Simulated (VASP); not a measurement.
Here is a VASP 6.6.1 calculation.

Contents of INCAR:

```
SYSTEM = GeS
PREC = Accurate
ENCUT = 500
EDIFF = 1E-6
ISMEAR = 0
SIGMA = 0.02
LREAL = .FALSE.
LASPH = .TRUE.
NELM = 120
ALGO = Normal
ISIF = 2
LWAVE = .FALSE.
LCHARG = .TRUE.
GGA = PE
LELF = .TRUE.
LVHAR = .TRUE.
NBANDS = 50
GGA_COMPAT = .FALSE.
```

Contents of KPOINTS:

```
regular mesh
0
G
  4 8 6
  0 0 0
```

Contents of POSCAR:

```
GeS
1.0
   10.7840524126      0.0000000000      0.0000000000
    0.0000000000      3.6675494227      0.0000000000
    0.0000000000      0.0000000000      4.4535250793
Ge S
4 4
Direct
    0.1260278994      0.2500000000      0.1342574101
    0.3739721006      0.7500000000      0.6342574101
    0.6260278994      0.2500000000      0.3657425899
    0.8739721006      0.7500000000      0.8657425899
    0.8470201931      0.2500000000      0.5033213889
    0.6529798069      0.7500000000      0.0033213889
    0.3470201931      0.2500000000      0.9966786111
    0.1529798069      0.7500000000      0.4966786111
```

Potentials or basis: VASP PAW PBE potentials, release 64 (Ge_d, S).

Run with:

```sh
$ cat potpaw_PBE.64/Ge_d/POTCAR potpaw_PBE.64/S/POTCAR > POTCAR
$ mpirun -np 1 vasp_std > vasp.out
```

Question: Estimate the largest force.

Answer: 0.004 eV/Å.

Question: What does it give for the band gap on the k mesh?

Answer: 1.23 eV.

Question: What does it give for the pressure?

Answer: -0.1 GPa.

Forces on the atoms (eV/Å):
```
Ge   0.000  0.000 -0.002
Ge   0.000  0.000 -0.002
Ge   0.000  0.000  0.002
Ge   0.000  0.000  0.002
S    0.004  0.000 -0.002
S   -0.004  0.000 -0.002
S    0.004  0.000  0.002
S   -0.004  0.000  0.002
```

A k mesh can miss the band edges.

Cost: the PBE single point behind this (8 atoms in its input) took 4.7 min (wall time) on one MPI rank of AMD EPYC 7R13 (Zen 3). The host was shared with other jobs.
